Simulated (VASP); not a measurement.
# RbCdCO3F (P-6m2) in VASP: a series of runs

Runs on RbCdCO3F. Level: PBEsol. Tasks: single point, relaxation of cell and atoms.

All numbers are computed with VASP 6.6.1; they aren't measurements. Logs are shortened: lines on timing, memory, paths and dates and some standing lists are left out, and cuts for length are marked.

### Step 1. The cell of the first run

The structure is hexagonal, space group P-6m2 (No. 187). The conventional cell has a = 5.077 Å, b = 5.077 Å, c = 4.543 Å, α = 90.00°, β = 90.00°, γ = 120.00°. Rb (site symmetry -6m2) has 6 O at 2.80 Å and 3 F at 2.93 Å and 6 Cd at 3.71 Å and 6 C at 3.71 Å within 3.8 Å. Within 3.0 Å of Cd (site symmetry -6m2) lie 2 F at 2.27 Å and 6 O at 2.54 Å and 3 C at 2.93 Å. Within 1.7 Å of C (site symmetry -6m2) lie 3 O at 1.29 Å. O (site symmetry mm2) has 1 C at 1.29 Å within 1.7 Å. Within 3.0 Å of F (site symmetry -6m2) lie 2 Cd at 2.27 Å and 3 Rb at 2.93 Å.

### Step 2. Single point, PBEsol

File INCAR:

```
ALGO = Normal ; EDIFF = 1E-6
ENCUT = 520 ; GGA = PS
ISIF = 2 ; ISMEAR = 0
LASPH = True ; LCHARG = False
LREAL = False ; LWAVE = False
NBANDS = 34 ; NELM = 100
PREC = Accurate ; SIGMA = 0.02
```

File KPOINTS:

```
k-points
0
Gamma
  6 6 6
```

File POSCAR:

```
RbCdCO3F
1.0
    5.0767694670      0.0000000000      0.0000000000
   -2.5383847335      4.3966113275      0.0000000000
    0.0000000000      0.0000000000      4.5434052070
Rb Cd C O F
1 1 1 3 1
Direct
    0.0000000000      0.0000000000      0.0000000000
    0.6666666667      0.3333333333      0.5000000000
    0.3333333333      0.6666666667      0.5000000000
    0.1870415634      0.3740831268      0.5000000000
    0.1870415634      0.8129584366      0.5000000000
    0.6259168732      0.8129584366      0.5000000000
    0.6666666667      0.3333333333      0.0000000000
```

Potentials or basis: VASP PAW PBE potentials, release 64 (Rb_sv, Cd, C, O, F).

On the command line:

```
> cat potpaw_PBE.64/Rb_sv/POTCAR potpaw_PBE.64/Cd/POTCAR potpaw_PBE.64/C/POTCAR potpaw_PBE.64/O/POTCAR potpaw_PBE.64/F/POTCAR > POTCAR
> mpirun -np 1 vasp_std > vasp.out
```

OUTCAR:

```text
EDIFF = 1E-6
   ENCUT = 520
   GGA = PS
   ISIF = 2
   ISMEAR = 0
   LASPH = True
   LREAL = False
   NELM = 100
   PREC = Accurate

 ion  position               nearest neighbor table
   1  0.000  0.000  0.000-   4 2.80   4 2.80   6 2.80   5 2.80   5 2.80   6 2.80   7 2.93   7 2.93
                             7 2.93   2 3.71   3 3.71   2 3.71   3 3.71   3 3.71   2 3.71   3 3.71
   2  0.667  0.333  0.500-   7 2.27   7 2.27   6 2.54   4 2.54   5 2.54   5 2.54   6 2.54   4 2.54
                             1 3.71   1 3.71   1 3.71   1 3.71   1 3.71   1 3.71
   3  0.333  0.667  0.500-   5 1.29   4 1.29   6 1.29   1 3.71   1 3.71   1 3.71   1 3.71   1 3.71
                             1 3.71
   4  0.187  0.374  0.500-   3 1.29   2 2.54   2 2.54   1 2.80   1 2.80
   5  0.187  0.813  0.500-   3 1.29   2 2.54   2 2.54   1 2.80   1 2.80
   6  0.626  0.813  0.500-   3 1.29   2 2.54   2 2.54   1 2.80   1 2.80
   7  0.667  0.333  0.000-   2 2.27   2 2.27   1 2.93   1 2.93   1 2.93

  LATTYP: Found a hexagonal cell.
 ALAT       =     5.0767694670
 C/A-ratio  =     0.8949402246

  Lattice vectors:

 A1 = (   5.0767694670,   0.0000000000,   0.0000000000)
 A2 = (  -2.5383847335,   4.3966113275,   0.0000000000)
 A3 = (   0.0000000000,   0.0000000000,   4.5434052070)

Analysis of symmetry for initial positions (statically):
=====================================================================
 Subroutine PRICEL returns:
 Original cell was already a primitive cell.

 Routine SETGRP: Setting up the symmetry group for a
 hexagonal supercell.

 Subroutine GETGRP returns: Found 12 space group operations
 (whereof 12 operations were pure point group operations)
 out of a pool of 24 trial point group operations.

The static configuration has the point symmetry D_3h.

Analysis of symmetry for dynamics (positions and initial velocities):
=====================================================================
 Subroutine PRICEL returns:
 Original cell was already a primitive cell.

 Routine SETGRP: Setting up the symmetry group for a
 hexagonal supercell.

 Subroutine GETGRP returns: Found 12 space group operations
 (whereof 12 operations were pure point group operations)
 out of a pool of 24 trial point group operations.

The dynamic configuration has the point symmetry D_3h.

 Subroutine INISYM returns: Found 12 space group operations
 (whereof 12 operations are pure point group operations),
 and found     1 'primitive' translations

----------------------------------------------------------------------------------------

                                     Primitive cell

  volume of cell :     101.4114

  direct lattice vectors                    reciprocal lattice vectors
     5.076769467  0.000000000  0.000000000     0.196975657  0.113723948  0.000000000
    -2.538384734  4.396611327  0.000000000     0.000000000  0.227447897  0.000000000
     0.000000000  0.000000000  4.543405207     0.000000000  0.000000000  0.220099233

  length of vectors
     5.076769467  5.076769467  4.543405207     0.227447897  0.227447897  0.220099233

  position of ions in fractional coordinates (direct lattice)
     0.000000000  0.000000000  0.000000000
     0.666666667  0.333333333  0.500000000
     0.333333333  0.666666667  0.500000000
     0.187041563  0.374083127  0.500000000
     0.187041563  0.812958437  0.500000000
     0.625916873  0.812958437  0.500000000
     0.666666667  0.333333333  0.000000000

  ion indices of the primitive-cell ions
   primitive index   ion index
                 1           1
                 2           2
                 3           3
                 4           4
                 5           5
                 6           6
                 7           7

----------------------------------------------------------------------------------------

 KPOINTS: k-points

Automatic generation of k-mesh.
 Grid dimensions read from file:
 generate k-points for:    6    6    6

 Generating k-lattice:

  Cartesian coordinates                     Fractional coordinates (reciprocal lattice)
     0.032829276  0.018953991  0.000000000     0.166666667  0.000000000  0.000000000
     0.000000000  0.037907983  0.000000000     0.000000000  0.166666667  0.000000000
     0.000000000  0.000000000  0.036683205     0.000000000  0.000000000  0.166666667

  Length of vectors
     0.037907983  0.037907983  0.036683205

  Shift w.r.t. Gamma in fractional coordinates (k-lattice)
     0.000000000  0.000000000  0.000000000

 Subroutine IBZKPT returns following result:
 ===========================================

 Found     28 irreducible k-points:

 Following reciprocal coordinates:
            Coordinates               Weight
  0.000000  0.000000  0.000000      1.000000
  0.166667 -0.000000  0.000000      6.000000
  0.333333 -0.000000  0.000000      6.000000
  0.500000 -0.000000  0.000000      3.000000
  0.166667  0.166667  0.000000      6.000000
  0.333333  0.166667  0.000000     12.000000
[... 16 lines left out ...]
  0.166667 -0.000000  0.500000      6.000000
  0.333333 -0.000000  0.500000      6.000000
 [... further k-points ...]
   k-points           NKPTS =     28   k-points in BZ     NKDIM =     28   number of bands    NBANDS=     34
   number of dos      NEDOS =    301   number of ions     NIONS =      7
   total plane-waves  NPLWV =  57600
   dimension x,y,z NGX =    40 NGY =   40 NGZ =   36
   dimension x,y,z NGXF=    80 NGYF=   80 NGZF=   72
   ions per type =               1   1   1   3   1
   NGX,Y,Z   is equivalent  to a cutoff of  13.10, 13.10, 13.17 a.u.
   NGXF,Y,Z  is equivalent  to a cutoff of  26.20, 26.20, 26.35 a.u.
 SYSTEM =  unknown system
   PREC   = accura    normal or accurate (medium, high low for compatibility)
   ISTART =      0    job   : 0-new  1-cont  2-samecut
   ICHARG =      2    charge: 1-file 2-atom 10-const
   ISPIN  =      1    spin polarized calculation?
   LNONCOLLINEAR =      F non collinear calculations
   LSORBIT =      F    spin-orbit coupling
   LASPH  =      T    aspherical Exc in radial PAW
   ENCUT  =  520.0 eV  38.22 Ry    6.18 a.u.   9.44  9.44  8.45*2*pi/ulx,y,z
   NELM   =    100;   NELMIN=  2; NELMDL= -5     # of ELM steps
   EDIFF  = 0.1E-05   stopping-criterion for ELM
   LREAL  =      F    real-space projection
   EDIFFG = 0.1E-04   stopping-criterion for IOM
   NSW    =      0    number of steps for IOM
   IBRION =     -1    ionic relax: 0-MD 1-quasi-New 2-CG
   NFREE  =      0    steps in history (QN), initial steepest desc. (CG)
   ISIF   =      2    stress and relaxation
   ISYM   =      2    0-nonsym 1-usesym 2-fastsym
   POTIM  = 0.5000    time-step for ionic-motion
   TEBEG  =    0.0;   TEEND  =   0.0 temperature during run
   PSTRESS=    0.0 pullay stress
   NELECT =      50.0000    total number of electrons
   NUPDOWN=      -1.0000    fix difference up-down
   EMIN   =  10.00;   EMAX   =-10.00  energy-range for DOS
   EFERMI =   0.00;   METHOD = LEGACY
   ISMEAR =     0;   SIGMA  =   0.02  broadening in eV -4-tet -1-fermi 0-gaus
   EFERMI_NEDOS =   21; number of points for ismear=-14 and -15
   IALGO  =     38    algorithm
   IMIX   =      4    mixing-type and parameters
     AMIX     =   0.40;   BMIX     =  1.00
     AMIX_MAG =   1.60;   BMIX_MAG =  1.00
  volume/ion in A,a.u.               =      14.49        97.77
  Fermi-wavevector in a.u.,A,eV,Ry     =   1.293310  2.444001 22.757781  1.672650
  Thomas-Fermi vector in A             =   2.424963
   LORBIT       =      0    0 simple, 1 ext, 2 COOP (PROOUT), +10 PAW based schemes
   GGA     = PS    functional components
   LHFCALC =     F    Hartree Fock is set to
   AEXX    =    0.0000 exact exchange contribution
   IVDW    =     0    specifies the selected vdW correction
   LEPSILON=     F    determine dielectric tensor
   LRPA    =     F    only Hartree local field effects (RPA)
 non-spin polarized calculation
 Gauss-broadening in eV      SIGMA  =   0.02
  energy-cutoff  :      520.00
  volume of cell :      101.41
 maximum number of plane-waves:      2755
 NGX is ok and might be reduce to    40
   NGX = 19   NGY = 19   NGZ = 17

 number of electron      50.0000014 magnetization

 Free energy of the ion-electron system (eV)
  ---------------------------------------------------
  ext. energy  EPLUGINS =         0.00000000
  ---------------------------------------------------
  free energy    TOTEN  =       -41.53604653 eV

  energy without entropy =      -41.53604653  energy(sigma->0) =      -41.53604653

 E-fermi :   0.2753     XC(G=0):  -9.7130

 val. band max:        0.0964909234   @ k =   0.0000   0.0000   0.5000
 cond. band min:       1.7738641249   @ k =   0.0000   0.0000   0.0000
 fundamental gap:      1.6773732015
 Fermi energy:         0.2752828537

 k-point     1 :       0.0000    0.0000    0.0000
  band No.  band energies     occupation
      1     -23.8740      2.00000
      2     -21.7789      2.00000
      3     -21.2816      2.00000
      4     -18.4800      2.00000
      5     -18.4800      2.00000
      6      -8.2501      2.00000
[... 26 lines left out ...]
     33      10.6134      0.00000
     34      10.8598      0.00000

 k-point     2 :       0.1667   -0.0000    0.0000
  band No.  band energies     occupation
      1     -23.8661      2.00000
      2     -21.7724      2.00000
      3     -21.2887      2.00000
      4     -18.5032      2.00000
      5     -18.4792      2.00000
      6      -8.2682      2.00000
[... 26 lines left out ...]
     33      10.6493      0.00000
     34      10.7733      0.00000
[... 775 lines left out ...]
     33      10.3331      0.00000
     34      11.6331      0.00000

 k-point    24 :       0.3333   -0.0000    0.5000
  band No.  band energies     occupation
      1     -23.8229      2.00000
      2     -21.7646      2.00000
      3     -21.2451      2.00000
      4     -18.5810      2.00000
      5     -18.4697      2.00000
      6      -8.8100      2.00000
[... 26 lines left out ...]
     33      10.5071      0.00000
     34      11.3435      0.00000

 [... further k-points ...]

------------------------ aborting loop because EDIFF is reached ----------------------------------------

  FORCE on cell =-STRESS in cart. coord.  units (eV):
  Direction    XX          YY          ZZ          XY          YZ          ZX
  --------------------------------------------------------------------------------------
  -------------------------------------------------------------------------------------
  Total        0.7131891      0.7131891      0.1929897      0.0000000      0.0000000     -0.0000000
  in kB       11.2675192     11.2675192      3.0490017      0.0000000      0.0000000     -0.0000000
  external PRESSURE =       8.5280134 kB  Pullay stress =       0.0000000 kB

 VOLUME and BASIS-vectors are now :
 -----------------------------------------------------------------------------
  energy-cutoff  :      520.00
  volume of cell :      101.41
      direct lattice vectors                 reciprocal lattice vectors
     5.076769467  0.000000000  0.000000000     0.196975657  0.113723948  0.000000000
    -2.538384734  4.396611327  0.000000000     0.000000000  0.227447897  0.000000000
     0.000000000  0.000000000  4.543405207     0.000000000  0.000000000  0.220099233

 POSITION                                       TOTAL-FORCE (eV/Angst)
 -----------------------------------------------------------------------------------
      0.00000      0.00000      0.00000         0.000000      0.000000     -0.000000
      2.53838      1.46554      2.27170         0.000000      0.000000     -0.000000
     -0.00000      2.93107      2.27170        -0.000000      0.000000     -0.000000
      0.00000      1.64470      2.27170        -0.000000     -0.303513     -0.000000
     -1.11403      3.57426      2.27170        -0.262850      0.151756      0.000000
      1.11403      3.57426      2.27170         0.262850      0.151756      0.000000
      2.53838      1.46554      0.00000        -0.000000      0.000000     -0.000000
 -----------------------------------------------------------------------------------
    total drift:                               -0.000004      0.000002      0.000000

  FREE ENERGIE OF THE ION-ELECTRON SYSTEM (eV)
  ---------------------------------------------------
  free  energy   TOTEN  =       -41.5360465258 eV

  energy  without entropy=      -41.5360465258  energy(sigma->0) =      -41.53604653
```

It took 3.1 min on 1 thread of Intel Xeon 8259CL, shared host; peak memory 0.3 GiB.

Results:

```yaml
Free_energy: -41.5360 eV
Pressure: 0.9 GPa
Largest_force: 0.304 eV/Å
Band_gap_on_the_k_mesh: 1.68 eV
```

Forces on the atoms (eV/Å):
```
Rb   0.000  0.000  0.000
Cd   0.000  0.000  0.000
C    0.000  0.000  0.000
O    0.000 -0.304  0.000
O   -0.263  0.152  0.000
O    0.263  0.152  0.000
F    0.000  0.000  0.000
```

Caveat: the PAW data sets were made with another functional, which shifts forces and pressure a little.

### Step 3. Relaxation of cell and atoms, PBEsol

This run uses another cell than the first one, of 15.33 Å³/atom.

File INCAR:

```
ALGO = Normal
EDIFF = 1E-6
EDIFFG = -0.005
ENCUT = 600
GGA = PS
IBRION = 2
ISIF = 3
ISMEAR = 0
LASPH = True
LCHARG = False
LREAL = False
LWAVE = False
NELM = 60
NSW = 70
PREC = Accurate
SIGMA = 0.02
```

KPOINTS is that of step 2.

File POSCAR:

```
RbCdCO3F
1.0
    5.1754480542      0.0000000000      0.0000000000
   -2.5877240271      4.4820694909      0.0000000000
    0.0000000000      0.0000000000      4.6255369127
Rb Cd C O F
1 1 1 3 1
Direct
    0.0000000000      0.0000000000      0.0000000000
    0.6666666667      0.3333333333      0.5000000000
    0.3333333333      0.6666666667      0.5000000000
    0.1891507587      0.3783015173      0.5000000000
    0.1891507587      0.8108492413      0.5000000000
    0.6216984827      0.8108492413      0.5000000000
    0.6666666667      0.3333333333      0.0000000000
```

Potentials or basis: VASP PAW PBE potentials, release 64 (Rb_sv, Cd, C, O, F).

On the command line:

```
> cat potpaw_PBE.64/Rb_sv/POTCAR potpaw_PBE.64/Cd/POTCAR potpaw_PBE.64/C/POTCAR potpaw_PBE.64/O/POTCAR potpaw_PBE.64/F/POTCAR > POTCAR
> mpirun -np 1 vasp_std > vasp.out
```

Run time: 30 min. Hardware: 1 thread of Intel Xeon 8259CL, shared host; peak memory 0.36 GiB.

Results (log left out):

| Property | Result |
| --- | --- |
| Free energy | -41.5644 eV |
| Relaxed volume | 14.52 Å³/atom |
| Relaxed cell | a = 5.079 Å, b = 5.079 Å, c = 4.550 Å, α = 90.00°, β = 90.00°, γ = 120.00° |
| Space group after relaxing (to 0.1 Å) | P-6m2 (No. 187) |
| Energy gained by relaxing | 8.2 meV/atom |
| Ionic steps | 17 |
| Pressure after relaxing | 0.0 GPa |
| Band gap on the k mesh | 1.68 eV |

Forces on the atoms (eV/Å):
```
Rb   0.000  0.000  0.000
Cd   0.000  0.000  0.000
C    0.000  0.000  0.000
O    0.000 -0.002  0.000
O   -0.002  0.001  0.000
O    0.002  0.001  0.000
F    0.000  0.000  0.000
```

Step by step:
| step | energy change (eV) | largest force (eV/Å) | pressure (GPa) | volume (Å³) |
| --- | --- | --- | --- | --- |
| 1 | 0.0000 | 0.1335 | -2.81 | 107.30 |
| 2 | -0.0430 | 0.6695 | 0.19 | 103.18 |
| 3 | -0.0436 | 0.7375 | 0.58 | 102.68 |
| 4 | -0.0550 | 0.2216 | -0.06 | 101.13 |
| 5 | -0.0567 | 0.0299 | 0.09 | 101.54 |
| 6 | -0.0567 | 0.0156 | 0.09 | 101.52 |
| 7 | -0.0568 | 0.0071 | 0.04 | 101.57 |
| 8 | -0.0571 | 0.0197 | -0.11 | 101.73 |
| 9 | -0.0571 | 0.0319 | -0.17 | 101.80 |
| 10 | -0.0572 | 0.0021 | -0.12 | 101.80 |
| 11 | -0.0572 | 0.0255 | -0.07 | 101.79 |
| 12 | -0.0572 | 0.0207 | -0.06 | 101.77 |
| 13 | -0.0573 | 0.0084 | -0.04 | 101.71 |
| 14 | -0.0573 | 0.0156 | 0.00 | 101.58 |
| 15 | -0.0573 | 0.0054 | -0.02 | 101.63 |
| 16 | -0.0573 | 0.0051 | -0.02 | 101.64 |
| 17 | -0.0573 | 0.0025 | -0.03 | 101.67 |

Final structure:
```yaml
crystal:
  lattice:
    - [5.07937, 0.00000, 0.00000]
    - [-2.53968, 4.39886, 0.00000]
    - [0.00000, 0.00000, 4.55048]
  atoms:
    - { symbol: Rb, position: [0.00000, 0.00000, 0.00000] }
    - { symbol: Cd, position: [0.66667, 0.33333, 0.50000] }
    - { symbol: C, position: [0.33333, 0.66667, 0.50000] }
    - { symbol: O, position: [0.18662, 0.37324, 0.50000] }
    - { symbol: O, position: [0.18662, 0.81338, 0.50000] }
    - { symbol: O, position: [0.62676, 0.81338, 0.50000] }
    - { symbol: F, position: [0.66667, 0.33333, 0.00000] }
```

Levels at points of the mesh, in eV from the valence-band top:
| k point | band 21 | band 22 | band 23 | band 24 | band 25 | band 26 | band 27 | band 28 | band 29 | band 30 |
| --- | --- | --- | --- | --- | --- | --- | --- | --- | --- | --- |
| (0.00, 0.00, 0.00) | -1.75 | -1.75 | -1.52 | -1.52 | 0.00 | 1.68 | 5.99 | 6.31 | 8.86 | 8.86 |
| (0.50, 0.00, 0.00) | -2.80 | -1.97 | -1.50 | -1.21 | -0.13 | 3.99 | 5.84 | 6.14 | 8.62 | 9.16 |
| (0.00, 0.00, 0.50) | -1.93 | -1.93 | -1.26 | -1.26 | 0.00 | 3.80 | 5.20 | 6.19 | 9.03 | 9.03 |
| (0.50, 0.00, 0.50) | -2.27 | -1.65 | -1.38 | -1.26 | -0.13 | 5.29 | 6.00 | 6.82 | 7.67 | 8.44 |

Caveat: the PAW data sets were made with another functional, which shifts forces and pressure a little.
